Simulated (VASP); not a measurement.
# Be3Se2S: single point with PBE

The system is Be3Se2S.

```
Be Se S
1.0
     3.77458    0.00000    0.00000
    -1.88729    3.26888    0.00000
     0.00000    0.00000    7.75368
Be Se S
3 2 1
Cartesian
  0.0000 0.0000 0.0000
  1.8873 1.0896 3.8768
  0.0000 2.1793 3.8768
  0.0000 2.1793 1.3446
  0.0000 2.1793 6.4091
  0.0000 0.0000 3.8768
```

The cell was generated, and may not be a known phase.

- Program: VASP 6.6.1
- Task: single point
- Functional: PBE
- Potentials or basis: VASP PAW PBE potentials, release 64 (Be, Se, S)
- Cutoff: 600 eV
- k mesh: 3 × 3 × 2
- Occupations: gaussian, width 0.15 eV
- Spin: no spin polarisation

```
Pressure               : -0.3 GPa
Largest force          : 0.022 eV/Å
Band gap on the k mesh : zero (bands 12 and 13 overlap by 0.60 eV)
```

Forces on the atoms (eV/Å):
```
Be   0.000  0.000  0.000
Be   0.000  0.000  0.000
Be   0.000  0.000  0.000
Se   0.000  0.000  0.022
Se   0.000  0.000 -0.022
S    0.000  0.000  0.000
```

Levels at points of the mesh, in eV from the Fermi level:
```
           k point  band 9  band 10  band 11  band 12  band 13  band 14  band 15  band 16
(0.00, 0.00, 0.00)   -1.70    -0.28    -0.28     0.14     0.14     0.43     0.78     2.07
(0.00, 0.00, 0.50)   -1.50    -1.50    -1.01    -1.01     0.81     0.81     2.13     2.41
```

It took 37 s on 1 thread of Intel Xeon 8481C, on a shared host, peak memory 0.23 GiB.

Caveat: the k points lie up to 0.64 Å⁻¹ apart, too coarse for converged energies and pressures of a metal; semilocal functionals underestimate gaps, and a narrow one can read as zero.
